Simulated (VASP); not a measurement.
# ZnO (P6_3mc) in VASP: further runs

The runs below take ZnO through single point, with PBE.

Everything below comes from runs of VASP 6.6.1. Logs are shortened: lines on timing, memory, paths and dates and some standing lists are left out, and cuts for length are marked.

## Step 1: The cell of the first run

Symmetry: P6_3mc, No. 186, hexagonal system. Conventional cell: a = 3.279 Å, b = 3.279 Å, c = 5.294 Å, α = 90.00°, β = 90.00°, γ = 120.00°. Zn (site symmetry 3m) has 4 O at 2.00 to 2.01 Å within 2.6 Å. O (site symmetry 3m) has 4 Zn at 2.00 to 2.01 Å within 2.6 Å.

## Step 2: Single point, PBE

File INCAR:

```
PREC = Accurate
ENCUT = 600
EDIFF = 1E-6
ISMEAR = 0
SIGMA = 0.1
LREAL = False
LASPH = True
NELM = 120
ALGO = Normal
ISIF = 2
LWAVE = False
LCHARG = True
GGA = PE
LELF = True
LVHAR = True
NBANDS = 46
GGA_COMPAT = False
```

File KPOINTS:

```
Automatic mesh
0
Gamma
  6 4 4
```

File POSCAR:

```
ZnO
1.0
    3.2792945703      0.0000000000      0.0000000000
    0.0000000000      5.2935213844      0.0000000000
    0.0000000000      0.0000000000      5.6799048087
Zn O
4 4
Direct
    0.0000000000      0.0005360253      0.3333333333
    0.5000000000      0.0005360253      0.8333333333
    0.5000000000      0.5005360253      0.1666666667
    0.0000000000      0.5005360253      0.6666666667
    0.0000000000      0.6214639747      0.3333333333
    0.5000000000      0.6214639747      0.8333333333
    0.5000000000      0.1214639747      0.1666666667
    0.0000000000      0.1214639747      0.6666666667
```

Potentials or basis: VASP PAW PBE potentials, release 64 (Zn, O).

On the command line:

```
$ cat potpaw_PBE.64/Zn/POTCAR potpaw_PBE.64/O/POTCAR > POTCAR
$ mpirun -np 1 vasp_std > vasp.out
```

OUTCAR:

```text
PREC = Accurate
   ENCUT = 600
   EDIFF = 1E-6
   ISMEAR = 0
   LREAL = False
   LASPH = True
   NELM = 120
   ISIF = 2
   GGA = PE

 ion  position               nearest neighbor table
   1  0.000  0.001  0.333-   7 2.00   7 2.00   8 2.00   5 2.01
   2  0.500  0.001  0.833-   8 2.00   8 2.00   7 2.00   6 2.01
   3  0.500  0.501  0.167-   5 2.00   5 2.00   6 2.00   7 2.01
   4  0.000  0.501  0.667-   6 2.00   6 2.00   5 2.00   8 2.01
   5  0.000  0.621  0.333-   3 2.00   3 2.00   4 2.00   1 2.01
   6  0.500  0.621  0.833-   4 2.00   4 2.00   3 2.00   2 2.01
   7  0.500  0.121  0.167-   1 2.00   1 2.00   2 2.00   3 2.01
   8  0.000  0.121  0.667-   2 2.00   2 2.00   1 2.00   4 2.01

  LATTYP: Found a simple orthorhombic cell.
 ALAT       =     3.2792945703
 B/A-ratio  =     1.6142256424
 C/A-ratio  =     1.7320508076

  Lattice vectors:

 A1 = (   3.2792945703,   0.0000000000,   0.0000000000)
 A2 = (   0.0000000000,   5.2935213844,   0.0000000000)
 A3 = (   0.0000000000,   0.0000000000,   5.6799048087)

Analysis of symmetry for initial positions (statically):
=====================================================================
 Subroutine PRICEL returns following result:

  LATTYP: Found a hexagonal cell.
 ALAT       =     3.2792945703
 C/A-ratio  =     1.6142256424

  Lattice vectors:

 A1 = (   1.6396472852,   0.0000000000,   2.8399524043)
 A2 = (   1.6396472851,   0.0000000000,  -2.8399524044)
 A3 = (   0.0000000000,   5.2935213844,   0.0000000000)

   2 primitive cells build up your supercell.

 Routine SETGRP: Setting up the symmetry group for a
 simple orthorhombic supercell.

 Subroutine GETGRP returns: Found  4 space group operations
 (whereof  2 operations were pure point group operations)
 out of a pool of  8 trial point group operations.

The static configuration has the point symmetry C_1h.
 The point group associated with its full space group is C_2v.

Analysis of symmetry for dynamics (positions and initial velocities):
=====================================================================
 Subroutine PRICEL returns following result:

  LATTYP: Found a hexagonal cell.
 ALAT       =     3.2792945703
 C/A-ratio  =     1.6142256424

  Lattice vectors:

 A1 = (   1.6396472852,   0.0000000000,   2.8399524043)
 A2 = (   1.6396472851,   0.0000000000,  -2.8399524044)
 A3 = (   0.0000000000,   5.2935213844,   0.0000000000)

   2 primitive cells build up your supercell.

 Routine SETGRP: Setting up the symmetry group for a
 simple orthorhombic supercell.

 Subroutine GETGRP returns: Found  4 space group operations
 (whereof  2 operations were pure point group operations)
 out of a pool of  8 trial point group operations.

The dynamic configuration has the point symmetry C_1h.
 The point group associated with its full space group is C_2v.

 Subroutine INISYM returns: Found  4 space group operations
 (whereof  2 operations are pure point group operations),
 and found     2 'primitive' translations

----------------------------------------------------------------------------------------

                                     Primitive cell

  volume of cell :      49.2988

  direct lattice vectors                    reciprocal lattice vectors
     1.639647285  0.000000000  2.839952404     0.304943633  0.000000000  0.176059289
     1.639647285  0.000000000 -2.839952404     0.304943633  0.000000000 -0.176059289
     0.000000000  5.293521384  0.000000000     0.000000000  0.188910165  0.000000000

  length of vectors
     3.279294570  3.279294570  5.293521384     0.352118577  0.352118577  0.188910165

  position of ions in fractional coordinates (direct lattice)
     0.333333333  0.666666667  0.000536025
     0.666666667  0.333333333  0.500536025
     0.333333333  0.666666667  0.621463975
     0.666666667  0.333333333  0.121463975

  ion indices of the primitive-cell ions
   primitive index   ion index
                 1           1
                 2           4
                 3           5
                 4           8

----------------------------------------------------------------------------------------

 KPOINTS: Automatic mesh

Automatic generation of k-mesh.
 Grid dimensions read from file:
 generate k-points for:    6    4    4

 Generating k-lattice:

  Cartesian coordinates                     Fractional coordinates (reciprocal lattice)
     0.050823939  0.000000000  0.000000000     0.166666667  0.000000000  0.000000000
     0.000000000  0.047227541  0.000000000     0.000000000  0.250000000  0.000000000
     0.000000000  0.000000000  0.044014822     0.000000000  0.000000000  0.250000000

  Length of vectors
     0.050823939  0.047227541  0.044014822

  Shift w.r.t. Gamma in fractional coordinates (k-lattice)
     0.000000000  0.000000000  0.000000000

 Subroutine IBZKPT returns following result:
 ===========================================

 Found     36 irreducible k-points:

 Following reciprocal coordinates:
            Coordinates               Weight
  0.000000  0.000000  0.000000      1.000000
  0.166667  0.000000  0.000000      2.000000
  0.333333  0.000000  0.000000      2.000000
  0.500000  0.000000  0.000000      1.000000
  0.000000  0.250000  0.000000      2.000000
  0.166667  0.250000  0.000000      4.000000
[... 16 lines left out ...]
  0.333333  0.500000  0.250000      4.000000
  0.500000  0.500000  0.250000      2.000000
 [... further k-points ...]
   k-points           NKPTS =     36   k-points in BZ     NKDIM =     36   number of bands    NBANDS=     46
   number of dos      NEDOS =    301   number of ions     NIONS =      8
   total plane-waves  NPLWV =  56448
   dimension x,y,z NGX =    28 NGY =   42 NGZ =   48
   dimension x,y,z NGXF=    56 NGYF=   84 NGZF=   96
   ions per type =               4   4
   NGX,Y,Z   is equivalent  to a cutoff of  14.19, 13.19, 14.05 a.u.
   NGXF,Y,Z  is equivalent  to a cutoff of  28.39, 26.38, 28.10 a.u.
 SYSTEM =  unknown system
   PREC   = accura    normal or accurate (medium, high low for compatibility)
   ISTART =      0    job   : 0-new  1-cont  2-samecut
   ICHARG =      2    charge: 1-file 2-atom 10-const
   ISPIN  =      1    spin polarized calculation?
   LNONCOLLINEAR =      F non collinear calculations
   LSORBIT =      F    spin-orbit coupling
   LASPH  =      T    aspherical Exc in radial PAW
   ENCUT  =  600.0 eV  44.10 Ry    6.64 a.u.   6.55 10.57 11.34*2*pi/ulx,y,z
   NELM   =    120;   NELMIN=  2; NELMDL= -5     # of ELM steps
   EDIFF  = 0.1E-05   stopping-criterion for ELM
   LREAL  =      F    real-space projection
   EDIFFG = 0.1E-04   stopping-criterion for IOM
   NSW    =      0    number of steps for IOM
   IBRION =     -1    ionic relax: 0-MD 1-quasi-New 2-CG
   NFREE  =      0    steps in history (QN), initial steepest desc. (CG)
   ISIF   =      2    stress and relaxation
   ISYM   =      2    0-nonsym 1-usesym 2-fastsym
   POTIM  = 0.5000    time-step for ionic-motion
   TEBEG  =    0.0;   TEEND  =   0.0 temperature during run
   PSTRESS=    0.0 pullay stress
   NELECT =      72.0000    total number of electrons
   NUPDOWN=      -1.0000    fix difference up-down
   EMIN   =  10.00;   EMAX   =-10.00  energy-range for DOS
   EFERMI =   0.00;   METHOD = LEGACY
   ISMEAR =     0;   SIGMA  =   0.10  broadening in eV -4-tet -1-fermi 0-gaus
   EFERMI_NEDOS =   21; number of points for ismear=-14 and -15
   IALGO  =     38    algorithm
   IMIX   =      4    mixing-type and parameters
     AMIX     =   0.40;   BMIX     =  1.00
     AMIX_MAG =   1.60;   BMIX_MAG =  1.00
  volume/ion in A,a.u.               =      12.32        83.17
  Fermi-wavevector in a.u.,A,eV,Ry     =   1.474224  2.785880 29.570055  2.173338
  Thomas-Fermi vector in A             =   2.589022
   LORBIT       =      0    0 simple, 1 ext, 2 COOP (PROOUT), +10 PAW based schemes
   GGA     = PE    functional components
   LHFCALC =     F    Hartree Fock is set to
   AEXX    =    0.0000 exact exchange contribution
   IVDW    =     0    specifies the selected vdW correction
   LEPSILON=     F    determine dielectric tensor
   LRPA    =     F    only Hartree local field effects (RPA)
 non-spin polarized calculation
 Gauss-broadening in eV      SIGMA  =   0.10
  energy-cutoff  :      600.00
  volume of cell :       98.60
 maximum number of plane-waves:      3318
 NGX is ok and might be reduce to    28
   NGX = 13   NGY = 21   NGZ = 23

 number of electron      72.0000088 magnetization

 Free energy of the ion-electron system (eV)
  ---------------------------------------------------
  ext. energy  EPLUGINS =         0.00000000
  ---------------------------------------------------
  free energy    TOTEN  =       -35.72664103 eV

  energy without entropy =      -35.72664103  energy(sigma->0) =      -35.72664103

 E-fermi :   1.2645     XC(G=0): -10.7251

 val. band max:        0.8960478363   @ k =   0.0000   0.0000   0.0000
 cond. band min:       1.6236715259   @ k =   0.0000   0.0000   0.0000
 fundamental gap:      0.7276236896
 Fermi energy:         1.2645406113

 k-point     1 :       0.0000    0.0000    0.0000
  band No.  band energies     occupation
      1     -16.9227      2.00000
      2     -16.2860      2.00000
      3     -16.2556      2.00000
      4     -16.0814      2.00000
      5      -4.8333      2.00000
      6      -4.6418      2.00000
[... 38 lines left out ...]
     45      13.1732      0.00000
     46      13.6256      0.00000

 k-point     2 :       0.1667    0.0000    0.0000
  band No.  band energies     occupation
      1     -16.8185      2.00000
      2     -16.2366      2.00000
      3     -16.2100      2.00000
      4     -16.0852      2.00000
      5      -4.7345      2.00000
      6      -4.7339      2.00000
[... 38 lines left out ...]
     45      11.9981      0.00000
     46      12.4950      0.00000

 k-point     3 :       0.3333    0.0000    0.0000
  band No.  band energies     occupation
      1     -16.5632      2.00000
      2     -16.1340      2.00000
      3     -16.1340      2.00000
      4     -16.1182      2.00000
      5      -4.8026      2.00000
      6      -4.6742      2.00000
[... 1018 lines left out ...]
     45      10.5236      0.00000
     46      10.5236      0.00000

 k-point    24 :       0.5000    0.5000    0.2500
  band No.  band energies     occupation
      1     -16.1773      2.00000
      2     -16.1773      2.00000
      3     -16.1773      2.00000
      4     -16.1773      2.00000
      5      -4.9046      2.00000
      6      -4.9046      2.00000
[... 38 lines left out ...]
     45      11.3677      0.00000
     46      11.3677      0.00000

 [... further k-points ...]

------------------------ aborting loop because EDIFF is reached ----------------------------------------

  FORCE on cell =-STRESS in cart. coord.  units (eV):
  Direction    XX          YY          ZZ          XY          YZ          ZX
  --------------------------------------------------------------------------------------
  -------------------------------------------------------------------------------------
  Total        0.4364794      0.3991040      0.4222847      0.0000000      0.0000000      0.0000000
  in kB        7.0926449      6.4853073      6.8619853      0.0000000      0.0000000      0.0000000
  external PRESSURE =       6.8133125 kB  Pullay stress =       0.0000000 kB

 VOLUME and BASIS-vectors are now :
 -----------------------------------------------------------------------------
  energy-cutoff  :      600.00
  volume of cell :       98.60
      direct lattice vectors                 reciprocal lattice vectors
     3.279294570  0.000000000  0.000000000     0.304943633  0.000000000  0.000000000
     0.000000000  5.293521384  0.000000000     0.000000000  0.188910165  0.000000000
     0.000000000  0.000000000  5.679904809     0.000000000  0.000000000  0.176059289

 POSITION                                       TOTAL-FORCE (eV/Angst)
 -----------------------------------------------------------------------------------
      0.00000      0.00284      1.89330        -0.000000     -0.001476      0.000193
      1.63965      0.00284      4.73325         0.000000     -0.001476      0.000193
      1.63965      2.64960      0.94665         0.000000     -0.001476     -0.000193
      0.00000      2.64960      3.78660        -0.000000     -0.001476     -0.000193
      0.00000      3.28973      1.89330        -0.000000      0.001476      0.000062
      1.63965      3.28973      4.73325        -0.000000      0.001476      0.000062
      1.63965      0.64297      0.94665        -0.000000      0.001476     -0.000062
      0.00000      0.64297      3.78660        -0.000000      0.001476     -0.000062
 -----------------------------------------------------------------------------------
    total drift:                                0.000000     -0.002680      0.000032

  FREE ENERGIE OF THE ION-ELECTRON SYSTEM (eV)
  ---------------------------------------------------
  free  energy   TOTEN  =       -35.7266410293 eV

  energy  without entropy=      -35.7266410263  energy(sigma->0) =      -35.72664103
```

Wall time 2.9 min (1 thread of Oxide Virtual Turin-like, shared host); peak memory 0.28 GiB.

What came out:

```yaml
Free_energy: -35.7266 eV
Pressure: 0.7 GPa
Band_gap_on_the_k_mesh: 0.73 eV
```

Caveat: semilocal functionals underestimate gaps, and a narrow one can read as zero.

## Step 3: Single point, PBE

File INCAR:

```
SYSTEM = ZnO
PREC = Accurate
ENCUT = 600
EDIFF = 1E-6
ISMEAR = 0
SIGMA = 0.02
LREAL = .False.
LASPH = .True.
NELM = 120
ALGO = Normal
ISIF = 2
LWAVE = .False.
LCHARG = .False.
GGA = PE
NBANDS = 46
GGA_COMPAT = .False.
```

File KPOINTS:

```
Automatic mesh
0
Gamma
  8 6 6
  0 0 0
```

POSCAR is that of step 2.

Potentials or basis: VASP PAW PBE potentials, release 64 (Zn, O).

On the command line:

```
$ cat potpaw_PBE.64/Zn/POTCAR potpaw_PBE.64/O/POTCAR > POTCAR
$ mpirun -np 1 vasp_std > vasp.out
```

OUTCAR:

```text
SYSTEM = ZnO
   PREC = Accurate
   ENCUT = 600
   EDIFF = 1E-6
   ISMEAR = 0
   LREAL = .False.
   LASPH = .True.
   NELM = 120
   ISIF = 2
   GGA = PE

 ion  position               nearest neighbor table
   1  0.000  0.001  0.333-   7 2.00   7 2.00   8 2.00   5 2.01
   2  0.500  0.001  0.833-   8 2.00   8 2.00   7 2.00   6 2.01
   3  0.500  0.501  0.167-   5 2.00   5 2.00   6 2.00   7 2.01
   4  0.000  0.501  0.667-   6 2.00   6 2.00   5 2.00   8 2.01
   5  0.000  0.621  0.333-   3 2.00   3 2.00   4 2.00   1 2.01
   6  0.500  0.621  0.833-   4 2.00   4 2.00   3 2.00   2 2.01
   7  0.500  0.121  0.167-   1 2.00   1 2.00   2 2.00   3 2.01
   8  0.000  0.121  0.667-   2 2.00   2 2.00   1 2.00   4 2.01

  LATTYP: Found a simple orthorhombic cell.
 ALAT       =     3.2792945703
 B/A-ratio  =     1.6142256424
 C/A-ratio  =     1.7320508076

  Lattice vectors:

 A1 = (   3.2792945703,   0.0000000000,   0.0000000000)
 A2 = (   0.0000000000,   5.2935213844,   0.0000000000)
 A3 = (   0.0000000000,   0.0000000000,   5.6799048087)

Analysis of symmetry for initial positions (statically):
[... 210 lines left out ...]
  band No.  band energies     occupation
      1     -16.9241      2.00000
      2     -16.2874      2.00000
      3     -16.2570      2.00000
      4     -16.0828      2.00000
      5      -4.8341      2.00000
      6      -4.6426      2.00000
[... 1165 lines left out ...]
     45      11.3733      0.00000
     46      11.7053      0.00000

 [... further k-points ...]

------------------------ aborting loop because EDIFF is reached ----------------------------------------

  FORCE on cell =-STRESS in cart. coord.  units (eV):
  Direction    XX          YY          ZZ          XY          YZ          ZX
  --------------------------------------------------------------------------------------
  -------------------------------------------------------------------------------------
  Total        0.4292992      0.4021719      0.4222175      0.0000000      0.0000000      0.0000000
  in kB        6.9759677      6.5351591      6.8608927      0.0000000      0.0000000      0.0000000
  external PRESSURE =       6.7906732 kB  Pullay stress =       0.0000000 kB

 VOLUME and BASIS-vectors are now :
 -----------------------------------------------------------------------------
  energy-cutoff  :      600.00
  volume of cell :       98.60
      direct lattice vectors                 reciprocal lattice vectors
     3.279294570  0.000000000  0.000000000     0.304943633  0.000000000  0.000000000
     0.000000000  5.293521384  0.000000000     0.000000000  0.188910165  0.000000000
     0.000000000  0.000000000  5.679904809     0.000000000  0.000000000  0.176059289

 POSITION                                       TOTAL-FORCE (eV/Angst)
 -----------------------------------------------------------------------------------
      0.00000      0.00284      1.89330         0.000000     -0.001717      0.000061
      1.63965      0.00284      4.73325        -0.000000     -0.001717      0.000061
      1.63965      2.64960      0.94665         0.000000     -0.001717     -0.000061
      0.00000      2.64960      3.78660         0.000000     -0.001717     -0.000061
      0.00000      3.28973      1.89330        -0.000000      0.001717      0.000000
      1.63965      3.28973      4.73325         0.000000      0.001717      0.000000
      1.63965      0.64297      0.94665         0.000000      0.001717     -0.000000
      0.00000      0.64297      3.78660         0.000000      0.001717     -0.000000
 -----------------------------------------------------------------------------------
    total drift:                                0.000000     -0.002705      0.000032

  FREE ENERGIE OF THE ION-ELECTRON SYSTEM (eV)
  ---------------------------------------------------
  free  energy   TOTEN  =       -35.7291114546 eV

  energy  without entropy=      -35.7291114546  energy(sigma->0) =      -35.72911145
```

stdout:

```text
POSCAR found type information on POSCAR ZnO
 POSCAR found :  2 types and       8 ions
 scaLAPACK will be used
 LDA part: xc-table for (Slater+PW92), standard interpolation
 POSCAR, INCAR and KPOINTS ok, starting setup
 FFT: planning ... GRIDC
 FFT: planning ... GRID_SOFT
 FFT: planning ... GRID
 WAVECAR not read
 entering main loop
```

It took 7.3 min on 1 thread of Oxide Virtual Turin-like, shared host; peak memory 0.41 GiB.

Results:

```
Free energy            : -35.7291 eV
Pressure               : 0.7 GPa
Band gap on the k mesh : 0.73 eV
```

Caveat: semilocal functionals underestimate gaps, and a narrow one can read as zero.
